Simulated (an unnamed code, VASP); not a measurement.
## One calculation of CdP2C, two programs

POSCAR

```
CdP2C
1.0
    3.2373795085      0.0000000000      0.0000000000
    0.0000000000      3.2373795085      0.0000000000
    0.0000000000      0.0000000000      5.8499279559
Cd P C
1 2 1
Direct
    0.0000000000      0.0000000000      0.0000000000
    0.0000000000      0.5000000000      0.3265445503
    0.5000000000      0.0000000000      0.6734554497
    0.5000000000      0.5000000000      0.5000000000
```

INCAR.step1

```
SYSTEM = CdP2C
  PREC = Accurate
  ENCUT = 770
  ISMEAR = -1
  SIGMA = 0.02
  LREAL = .False.
  LASPH = .True.
  NELM = 120
  NBANDS = 25
  GGA = PE
  ALGO = Normal
  EDIFF = 1E-5
  LWAVE = .True.
  LCHARG = .False.
  GGA_COMPAT = .False.
```

File INCAR.step2:

```
SYSTEM = CdP2C
  PREC = Accurate
  ENCUT = 770
  EDIFF = 1E-6
  ISMEAR = -1
  SIGMA = 0.02
  LREAL = .False.
  LASPH = .True.
  NELM = 120
  ALGO = Normal
  ISIF = 2
  LWAVE = .False.
  LCHARG = .True.
  METAGGA = R2SCAN
  LMIXTAU = .True.
  LELF = .True.
  LVHAR = .True.
  NBANDS = 25
  ISTART = 1
  GGA_COMPAT = .False.
```

The input KPOINTS:

```
regular mesh
0
Gamma
  6 6 4
  0 0 0
```

Input for the unnamed code:

```yaml
crystal:
  lattice:
    - [3.2373795085, 0.0, 0.0]
    - [0.0, 3.2373795085, 0.0]
    - [0.0, 0.0, 5.8499279559]
  atoms:
    - { symbol: Cd, position: [0.0, 0.0, 0.0] }
    - { symbol: P, position: [0.0, 0.5, 0.3265445503] }
    - { symbol: C, position: [0.5, 0.5, 0.5] }
    - { symbol: P, position: [0.5, 0.0, 0.6734554497] }
kpoints:
  mp_grid: { grid: [6, 6, 4] }
hamiltonian:
  xc: r2scan
scf:
  occupations: { method: fermi_dirac, width: 0.02 }
  n_extra_bands: 5
output:
  forces: true
  stress: true
  eigenvalues: true
```

Alike in both runs: task single point; functional r2SCAN; k mesh 6 × 6 × 4; occupations fermi-dirac, width 0.02 eV; no spin polarisation.

```csv
,VASP,unnamed code
version,VASP 6.6.1,unnamed code
potentials or method,"VASP PAW PBE potentials, release 64 (Cd_sv_GW, P, C)","plane waves, PAW"
plane-wave cutoff (eV),770,500
valence electrons in the cell,34,34
```

```tsv
	VASP	unnamed code	unnamed code less VASP
pressure (GPa)	6.5	7.0	+0.45
rms of the force components (eV/Å)	0.048	0.035	-0.0133
```

VASP's potentials were made for PBE, not for r2SCAN.

Cost of the runs:

|  | unnamed code | VASP |
| --- | --- | --- |
| wall time | 5.5 s | not given |
| run on | 2 threads | 1 core |
| processor | Arm Neoverse V1 | Intel Xeon Platinum 8559C (Emerald Rapids) |
| launch command | `dft run input.yaml --threads 2 --pin off --max-ram 2764MiB --backend cpu --events-out ev --progress --plain --runs-dir out` | `mpirun -np 1 vasp_std > vasp.out` |

Each run was timed once on a host shared with other jobs, which can slow it. A run may also have computed things that aren't shown. The unnamed code was a development build. These times show the scale of the cost.
